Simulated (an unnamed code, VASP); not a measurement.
## One calculation of Si3N, two programs

```
Si N
1.0
     3.83334    0.00000    0.00000
     0.00000    5.42117    0.00000
     0.00000    0.00000   22.48776
Si N
6 2
Direct
  0.50000 0.00000 0.17787
  0.00000 0.25000 0.17787
  0.00000 0.50388 0.26087
  0.50000 0.74612 0.26087
  0.50000 0.00860 0.34186
  0.00000 0.24140 0.34186
  0.66667 0.67527 0.50640
  0.66667 0.67527 0.55531
```

Alike in both runs: task single point; functional PBE; dispersion D3(BJ); k mesh 7 × 5 × 1; occupations gaussian, width 0.05 eV; no spin polarisation.

|  | VASP | unnamed code |
| --- | --- | --- |
| version | VASP 6.6.1 | unnamed code |
| potentials or method | VASP PAW PBE potentials, release 64 (Si, N_h) | scalar-relativistic, plane waves, PAW |
| plane-wave cutoff (eV) | 1000 | 420 |
| valence electrons in the cell | 34 | 34 |

```tsv
	VASP	unnamed code	unnamed code less VASP
gap on the k mesh at the Fermi level (eV)	none	none	-
rms of the force components (eV/Å)	0.203	0.190	-0.0133
```

Atom by atom the forces differ by 0.023 eV/Å (rms over components). A gap of «none» marks a metal or a gap that the smearing closes.

Cost of the runs:

|  | VASP | unnamed code |
| --- | --- | --- |
| wall time | not given | 19 s |
| run on | 1 core | 1 thread |
| processor | Intel Xeon 6975P-C (Granite Rapids) | Arm Neoverse V2 |
| launch command | `mpirun -np 1 vasp_std > vasp.out` | `dft run input.yaml --threads 1 --pin off --max-ram 3072MiB --backend cpu --events-out ev --progress --plain --runs-dir out` |

Each time is that of a single run on a host shared with other jobs, which can slow it. A run may also have computed things that aren't shown. The unnamed code was a development build. These times show the scale of the cost.
